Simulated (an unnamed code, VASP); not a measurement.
NdSb: VASP beside the unnamed code

File INCAR:

```
SYSTEM = NdSb
PREC = Accurate
ENCUT = 520
EDIFF = 1E-6
ISMEAR = -1
SIGMA = 0.1
LREAL = .FALSE.
LASPH = .TRUE.
NELM = 200
ALGO = Normal
ISIF = 2
LWAVE = .FALSE.
LCHARG = .FALSE.
ISPIN = 2
MAGMOM = 3 -1
LORBIT = 11
LMAXMIX = 6
GGA = PE
NBANDS = 20
GGA_COMPAT = .FALSE.
```

Contents of KPOINTS:

```
Automatic mesh
0
G
  1 1 1
  0 0 0
```

File POSCAR:

```
NdSb
1.0
   11.0000000000      0.0000000000      0.0000000000
    0.0000000000     11.0000000000      0.0000000000
    0.0000000000      0.0000000000     11.0000000000
Nd Sb
1 1
Direct
    0.5000000000      0.5000000000      0.3681818182
    0.5000000000      0.5000000000      0.6318181818
```

Input for the unnamed code:

```yaml
crystal:
  lattice:
    - [11.0, 0, 0]
    - [0, 11.0, 0]
    - [0, 0, 11.0]
  atoms:
    - { symbol: Nd, position: [0.5, 0.5, 0.3681818181818], spin: 3.0 }
    - { symbol: Sb, position: [0.5, 0.5, 0.6318181818182], spin: -1.0 }
kpoints:
  mp_grid: { grid: [1, 1, 1], shift: [0, 0, 0] }
hamiltonian:
  xc: pbe
  pseudopotentials: { kind: paw, source: dft, level: accurate }
magnetization:
  spin_polarized: true
scf:
  occupations: { method: fermi_dirac }
  convergence: { dm_fallback: { after: 1, dr2: "1e-12 eV" } }
```

Alike in both runs: task single point; functional PBE; k mesh 1 × 1 × 1; collinear spin.

```csv
,VASP,unnamed code
version,VASP 6.6.1,unnamed-code development build
potentials or method,"VASP PAW PBE potentials, release 64 (Nd, Sb), cutoff 520 eV",scalar-relativistic
occupations,"fermi-dirac, width 0.1 eV",fermi-dirac
```

|  | VASP | unnamed code | unnamed code less VASP |
| --- | --- | --- | --- |
| net moment per atom (μB) | 1.71 | 1.53 | -0.176 |
| size of the moment on the site where the two differ most (μB) | 3.46 | 3.62 | +0.159 |

The net moments are unlike, so the other rows may belong to different states. Site moments also hang on the region over which each program counts them. The unnamed code's warnings: open shared shell at semilocal close.

Neither program's run includes spin-orbit coupling. Noted on VASP's run: the magnetic or orbital state may not be the lowest.
